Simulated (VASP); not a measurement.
Wanted: the native input for a VASP 6.6.1 run.

```yaml
Task: single point
Functional: PBE
Potentials_or_basis: VASP PAW PBE potentials, release 64 (Ta_pv, N)
Cutoff: 520 eV
k_mesh: 15 × 15 × 10
Occupations: gaussian, width 0.1 eV
Spin: no spin polarisation
Dipole_correction: no
Further_INCAR_settings: ALGO = Normal; EDIFF = 1e-06; NBANDS = 20
```

The structure of Ta2N lies in POSCAR:

```
Ta2N
1.0
    3.2688469961      0.0000000000      0.0000000000
   -1.6344234980      2.8309045396      0.0000000000
    0.0000000000      0.0000000000      5.0408211175
Ta N
2 1
Direct
    0.6666666700      0.3333333300      0.7075646204
    0.3333333300      0.6666666700      0.2924353796
    0.0000000000      0.0000000000      0.0000000000
```

This cell differs from its parent crystal: strained.

These files were run (other wordings do the same):

INCAR

```
SYSTEM = Ta2N
ALGO = Normal
EDIFF = 1E-6
ENCUT = 520
GGA = PE
ISIF = 2
ISMEAR = 0
LASPH = .TRUE.
LCHARG = .FALSE.
LREAL = .FALSE.
LWAVE = .FALSE.
NBANDS = 20
NELM = 60
PREC = Accurate
SIGMA = 0.1
```

KPOINTS

```
k-points
0
G
  15 15 10
  0 0 0
```

Potentials or basis: VASP PAW PBE potentials, release 64 (Ta_pv, N).

Launch:

```bash
$ cat potpaw_PBE.64/Ta_pv/POTCAR potpaw_PBE.64/N/POTCAR > POTCAR
$ mpirun -np 1 vasp_std > vasp.out
```

It gave:

* Pressure: -24.1 GPa
* Largest force: 3.250 eV/Å
* Band gap on the k mesh: zero (an odd number of electrons rules out a gap without spin polarisation)

Caveat: the cell differs from its parent crystal (strained); the cell stands under tension; spin-orbit coupling is left out, which moves the levels of the heavy elements; forces of over 1 eV/Å act on the atoms, so gaps and moduli don't describe the material at rest.

Wall time 2.3 min on 1 thread of Intel(R) Xeon(R) Platinum 8259CL CPU @ 2.50GHz (Skylake/Cascade Lake), with other jobs on the host, peak memory 0.32 GiB.
